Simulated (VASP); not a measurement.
# P (Cmme) in VASP: relaxation of cell and atoms with PBE

Aim: the relaxation of cell and atoms of P with PBE.

All numbers are computed with VASP 6.6.1; they aren't measurements. Logs are shortened: lines on timing, memory, paths and dates and some standing lists are left out, and cuts for length are marked.

## Step 1: The cell of the first run

The structure is orthorhombic, space group Cmme (No. 67). The conventional cell has a = 6.079 Å, b = 7.983 Å, c = 6.170 Å, α = 90.00°, β = 90.00°, γ = 90.00°. Within 2.8 Å of P (site symmetry m) lie 3 P at 2.15 to 2.32 Å. P (site symmetry 222) has 6 P at 2.32 to 3.04 Å within 3.1 Å.

The cell was generated, and may not be a known phase.

## Step 2: Relaxation of cell and atoms, PBE

File INCAR:

```
PREC = Accurate
ENCUT = 600
EDIFF = 1E-6
ISMEAR = 0
SIGMA = 0.1
LREAL = F
LASPH = T
NELM = 80
ALGO = Normal
ISIF = 3
LWAVE = F
LCHARG = F
GGA = PE
IBRION = 2
NSW = 100
EDIFFG = -0.01
```

File KPOINTS:

```
regular mesh
0
Gamma
  8 8 6
```

File POSCAR:

```
P
1.0
    3.0396057331     -3.9916738972      0.0000000000
    3.0396057331      3.9916738972      0.0000000000
    0.0000000000      0.0000000000      6.1700741937
P
6
Direct
    0.6153048624      0.3846951376      0.2417987323
    0.8846951376      0.1153048624      0.2417987323
    0.3846951376      0.6153048624      0.7582012677
    0.1153048624      0.8846951376      0.7582012677
    0.7500000000      0.7500000000      0.0000000000
    0.2500000000      0.2500000000      0.0000000000
```

Potentials or basis: VASP PAW PBE potentials, release 64 (P).

Launch:

```bash
cat potpaw_PBE.64/P/POTCAR > POTCAR
mpirun -np 1 vasp_std > vasp.out
```

OUTCAR:

```text
PREC = Accurate
   ENCUT = 600
   EDIFF = 1E-6
   ISMEAR = 0
   LREAL = F
   LASPH = T
   NELM = 80
   ISIF = 3
   GGA = PE
   IBRION = 2
   NSW = 100
   EDIFFG = -0.01

 ion  position               nearest neighbor table
   1  0.615  0.385  0.242-   2 2.15   5 2.32   6 2.32
   2  0.885  0.115  0.242-   1 2.15   5 2.32   6 2.32
   3  0.385  0.615  0.758-   4 2.15   5 2.32   6 2.32
   4  0.115  0.885  0.758-   3 2.15   5 2.32   6 2.32
   5  0.750  0.750  0.000-   1 2.32   2 2.32   3 2.32   4 2.32
   6  0.250  0.250  0.000-   1 2.32   2 2.32   3 2.32   4 2.32

  LATTYP: Found a base centered orthorhombic cell.
 ALAT       =     6.0792114662
 B/A-ratio  =     1.3132209397
 C/A-ratio  =     1.0149464660

  Lattice vectors:

 A1 = (   3.0396057331,  -3.9916738972,   0.0000000000)
 A2 = (   3.0396057331,   3.9916738972,   0.0000000000)
 A3 = (   0.0000000000,   0.0000000000,   6.1700741937)

Analysis of symmetry for initial positions (statically):
=====================================================================
 Subroutine PRICEL returns:
 Original cell was already a primitive cell.

 Routine SETGRP: Setting up the symmetry group for a
 base centered orthorhombic supercell.

 Subroutine GETGRP returns: Found  8 space group operations
 (whereof  4 operations were pure point group operations)
 out of a pool of  8 trial point group operations.

The static configuration has the point symmetry C_2h.
 The point group associated with its full space group is D_2h.

Analysis of symmetry for dynamics (positions and initial velocities):
=====================================================================
 Subroutine PRICEL returns:
 Original cell was already a primitive cell.

 Routine SETGRP: Setting up the symmetry group for a
 base centered orthorhombic supercell.

 Subroutine GETGRP returns: Found  8 space group operations
 (whereof  4 operations were pure point group operations)
 out of a pool of  8 trial point group operations.

The dynamic configuration has the point symmetry C_2h.
 The point group associated with its full space group is D_2h.

 Subroutine INISYM returns: Found  8 space group operations
 (whereof  4 operations are pure point group operations),
 and found     1 'primitive' translations

----------------------------------------------------------------------------------------
[... 102 lines left out ...]
   LREAL  =      F    real-space projection
   EDIFFG = -.1E-01   stopping-criterion for IOM
   NSW    =    100    number of steps for IOM
   IBRION =      2    ionic relax: 0-MD 1-quasi-New 2-CG
   NFREE  =      1    steps in history (QN), initial steepest desc. (CG)
   ISIF   =      3    stress and relaxation
   ISYM   =      2    0-nonsym 1-usesym 2-fastsym
   POTIM  = 0.5000    time-step for ionic-motion
   TEBEG  =    0.0;   TEEND  =   0.0 temperature during run
   PSTRESS=    0.0 pullay stress
   NELECT =      30.0000    total number of electrons
   NUPDOWN=      -1.0000    fix difference up-down
   EMIN   =  10.00;   EMAX   =-10.00  energy-range for DOS
   EFERMI =   0.00;   METHOD = LEGACY
   ISMEAR =     0;   SIGMA  =   0.10  broadening in eV -4-tet -1-fermi 0-gaus
   EFERMI_NEDOS =   21; number of points for ismear=-14 and -15
   IALGO  =     38    algorithm
   IMIX   =      4    mixing-type and parameters
     AMIX     =   0.40;   BMIX     =  1.00
     AMIX_MAG =   1.60;   BMIX_MAG =  1.00
  volume/ion in A,a.u.               =      24.95       168.40
  Fermi-wavevector in a.u.,A,eV,Ry     =   0.957968  1.810297 12.486104  0.917703
  Thomas-Fermi vector in A             =   2.087033
   LORBIT       =      0    0 simple, 1 ext, 2 COOP (PROOUT), +10 PAW based schemes
   GGA     = PE    functional components
   LHFCALC =     F    Hartree Fock is set to
   AEXX    =    0.0000 exact exchange contribution
   IVDW    =     0    specifies the selected vdW correction
   LEPSILON=     F    determine dielectric tensor
   LRPA    =     F    only Hartree local field effects (RPA)
 conjugate gradient relaxation of ions
 non-spin polarized calculation
 Gauss-broadening in eV      SIGMA  =   0.10
  energy-cutoff  :      600.00
  volume of cell :      149.72
 maximum number of plane-waves:      5018
   NGX = 21   NGY = 21   NGZ = 25

--------------------------------------- Ionic step        1  -------------------------------------------

 number of electron      30.0000002 magnetization

 Free energy of the ion-electron system (eV)
  ---------------------------------------------------
  ext. energy  EPLUGINS =         0.00000000
  ---------------------------------------------------
  free energy    TOTEN  =       -30.38924542 eV

  energy without entropy =      -30.37766729  energy(sigma->0) =      -30.38345635

------------------------ aborting loop because EDIFF is reached ----------------------------------------

  FORCE on cell =-STRESS in cart. coord.  units (eV):
  Direction    XX          YY          ZZ          XY          YZ          ZX
  --------------------------------------------------------------------------------------
  -------------------------------------------------------------------------------------
  Total       -0.1838696     -0.2704480     -0.1806514      0.0000000      0.0000000      0.0000000
  in kB       -1.9675592     -2.8940209     -1.9331218      0.0000000      0.0000000      0.0000000
  external PRESSURE =      -2.2649006 kB  Pullay stress =       0.0000000 kB
[... 147 lines left out ...]
--------------------------------------- Ionic step        5  -------------------------------------------

 number of electron      30.0000002 magnetization

 Free energy of the ion-electron system (eV)
  ---------------------------------------------------
  ext. energy  EPLUGINS =         0.00000000
  ---------------------------------------------------
  free energy    TOTEN  =       -30.38973304 eV

  energy without entropy =      -30.37807844  energy(sigma->0) =      -30.38390574

 E-fermi :   4.1623     XC(G=0):  -8.3677

 val. band max:        4.1601518888   @ k =   0.2500   0.2500   0.5000
 cond. band min:       4.1812562855   @ k =   0.5000  -0.0000   0.5000
 fundamental gap:      0.0211043967
 Fermi energy:         4.1622754960

 k-point     1 :       0.0000    0.0000    0.0000
  band No.  band energies     occupation
      1     -11.2211      2.00000
      2      -8.7390      2.00000
      3      -6.8294      2.00000
      4      -6.5594      2.00000
      5      -5.5332      2.00000
      6      -4.7020      2.00000
[... 505 lines left out ...]
      6      -4.1957      2.00000
[... 11 lines left out ...]
     18       5.5334      0.00000
     19       5.9011      0.00000

 [... further k-points ...]
[... 5 lines left out ...]
  --------------------------------------------------------------------------------------
  -------------------------------------------------------------------------------------
  Total        0.0014893     -0.0188241      0.0119787      0.0000000      0.0000000      0.0000000
  in kB        0.0159978     -0.2022026      0.1286715      0.0000000      0.0000000      0.0000000
  external PRESSURE =      -0.0191778 kB  Pullay stress =       0.0000000 kB
[... 21 lines left out ...]
  FREE ENERGIE OF THE ION-ELECTRON SYSTEM (eV)
  ---------------------------------------------------
  free  energy   TOTEN  =       -30.3897330355 eV

  energy  without entropy=      -30.3780784370  energy(sigma->0) =      -30.38390574

 reached required accuracy - stopping structural energy minimisation
```

OSZICAR:

```text
N       E                     dE             d eps       ncg     rms          rms(c)
DAV:   1     0.139551151311E+03    0.13955E+03   -0.13164E+04  3192   0.146E+03
DAV:   2    -0.193592484239E+02   -0.15891E+03   -0.15503E+03  4231   0.213E+02
[... 33 lines left out ...]
   4 F= -.30389701E+02 E0= -.30383877E+02  d E =-.455483E-03
       N       E                     dE             d eps       ncg     rms          rms(c)
DAV:   1    -0.303897615303E+02   -0.60498E-04   -0.36521E-03  3395   0.327E-01    0.721E-02
DAV:   2    -0.303897479663E+02    0.13564E-04   -0.31071E-04  4102   0.109E-01    0.217E-02
DAV:   3    -0.303897355985E+02    0.12368E-04   -0.28921E-05  4218   0.295E-02    0.151E-02
DAV:   4    -0.303897328029E+02    0.27956E-05   -0.93193E-06  3780   0.157E-02    0.381E-03
DAV:   5    -0.303897330355E+02   -0.23264E-06   -0.61807E-07  1905   0.515E-03
   5 F= -.30389733E+02 E0= -.30383906E+02  d E =-.321364E-04
```

CONTCAR:

```text
P
   1.00000000000000
     3.0356159531104527   -3.9867747517998917   -0.0000000000000000
     3.0356159531104527    3.9867747517998917    0.0000000000000000
     0.0000000000000000   -0.0000000000000000    6.1622580309612891
  P
     6
Direct
     0.6153311457764156    0.3846688542235845    0.2415968789116405
     0.8846688542235844    0.1153311457764155    0.2415968789116405
     0.3846688542235845    0.6153311457764156    0.7584031210883595
     0.1153311457764155    0.8846688542235844    0.7584031210883595
     0.7500000000000000    0.7500000000000000    0.0000000000000000
     0.2500000000000000    0.2500000000000000    1.0000000000000000

  0.00000000E+00  0.00000000E+00  0.00000000E+00
  0.00000000E+00  0.00000000E+00  0.00000000E+00
  0.00000000E+00  0.00000000E+00  0.00000000E+00
  0.00000000E+00  0.00000000E+00  0.00000000E+00
  0.00000000E+00  0.00000000E+00  0.00000000E+00
  0.00000000E+00  0.00000000E+00  0.00000000E+00
```

Run time: 5.4 min. Hardware: 1 thread of Intel Xeon 8481C, shared host; peak memory 0.41 GiB.

Results:

```yaml
Free_energy: -30.3897 eV
Relaxed_volume: 24.86 Å³/atom
Relaxed_cell: a = 5.011 Å, b = 5.011 Å, c = 6.162 Å, α = 90.00°, β = 90.00°, γ = 105.43°
Space_group_after_relaxing_to_0.1_Å: Cmme (No. 67)
Energy_gained_by_relaxing: 0.1 meV/atom
Ionic_steps: 5
Pressure_after_relaxing: 0.0 GPa
Largest_force_after_relaxing: 0.004 eV/Å
Band_gap_on_the_k_mesh: zero (bands 15 and 16 overlap by 1.22 eV)
```

Forces in eV/Å, atoms in the order of the input:
```
P    0.000 -0.003  0.003
P    0.000  0.003  0.003
P    0.000  0.003 -0.003
P    0.000 -0.003 -0.003
P    0.000  0.000  0.000
P    0.000  0.000  0.000
```

Step by step:
```csv
step,energy change (eV),largest force (eV/Å),pressure (GPa),volume (Å³)
1,0.0000,0.0395,-0.23,149.72
2,-0.0003,0.0433,0.11,148.96
3,-0.0005,0.0178,-0.01,149.24
4,-0.0005,0.0171,-0.01,149.25
5,-0.0005,0.0043,0.00,149.16
```

Final structure:
```
P
1.0
     3.03562   -3.98677    0.00000
     3.03562    3.98677    0.00000
     0.00000    0.00000    6.16226
P
6
Direct
  0.61533 0.38467 0.24160
  0.88467 0.11533 0.24160
  0.38467 0.61533 0.75840
  0.11533 0.88467 0.75840
  0.75000 0.75000 0.00000
  0.25000 0.25000 0.00000
```

Caveat: this functional lacks dispersion, which binds layers or chains, so the pressure and a relaxed spacing across them are unreliable.

The gap in the log of VASP goes by the Fermi energy; the results here count the filled bands.